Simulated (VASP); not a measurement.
A run of VASP 6.6.1 is set up as follows.

POSCAR

```
K
1.0
    8.2941704965      0.0000000000      0.0000000000
    0.0000000000      8.2941704965      0.0000000000
    0.0000000000      0.0000000000      8.2941704965
K
8
Direct
    0.0000000000      0.0000000000      0.0000000000
    0.5000000000      0.5000000000      0.5000000000
    0.2500000000      0.0000000000      0.5000000000
    0.7500000000      0.0000000000      0.5000000000
    0.5000000000      0.2500000000      0.0000000000
    0.5000000000      0.7500000000      0.0000000000
    0.0000000000      0.5000000000      0.2500000000
    0.0000000000      0.5000000000      0.7500000000
```

INCAR.step1

```
ALGO = Normal ; EDIFF = 1E-4
ENCUT = 600 ; GGA = PE
ISMEAR = -1 ; LASPH = True
LCHARG = False ; LREAL = False
LWAVE = True ; NELM = 80
PREC = Accurate ; SIGMA = 0.1
```

Contents of INCAR.step2:

```
ALGO = Normal ; EDIFF = 1E-6
EDIFFG = -0.01 ; ENCUT = 600
IBRION = 2 ; ISIF = 3
ISMEAR = -1 ; ISTART = 1
LASPH = True ; LCHARG = False
LMIXTAU = True ; LREAL = False
LWAVE = False ; METAGGA = R2SCAN
NELM = 80 ; NSW = 80
PREC = Accurate ; SIGMA = 0.1
```

KPOINTS

```
k-points
0
Gamma
  3 3 3
```

Potentials or basis: VASP PAW PBE potentials, release 64 (K_sv).

Command:

```bash
$ cat potpaw_PBE.64/K_sv/POTCAR > POTCAR
$ cp INCAR.step1 INCAR
$ mpirun -np 1 vasp_std > vasp.out
$ cp INCAR.step2 INCAR
$ mpirun -np 1 vasp_std > vasp.out
```

(1) Predict the space group after relaxing (to 0.1 Å).

(2) Estimate the relaxed volume.

## Answers

(1) Pm-3n (No. 223).

(2) 77.11 Å³/atom.

Caveat: the PAW data sets were made with another functional, which shifts forces and pressure a little.

Timing: the r2SCAN cell relaxation behind this (8 atoms in its input) took 69 min of wall time on one MPI rank of Intel Xeon Platinum 8175M (Skylake/Cascade Lake). The host was shared, so the time is rough.
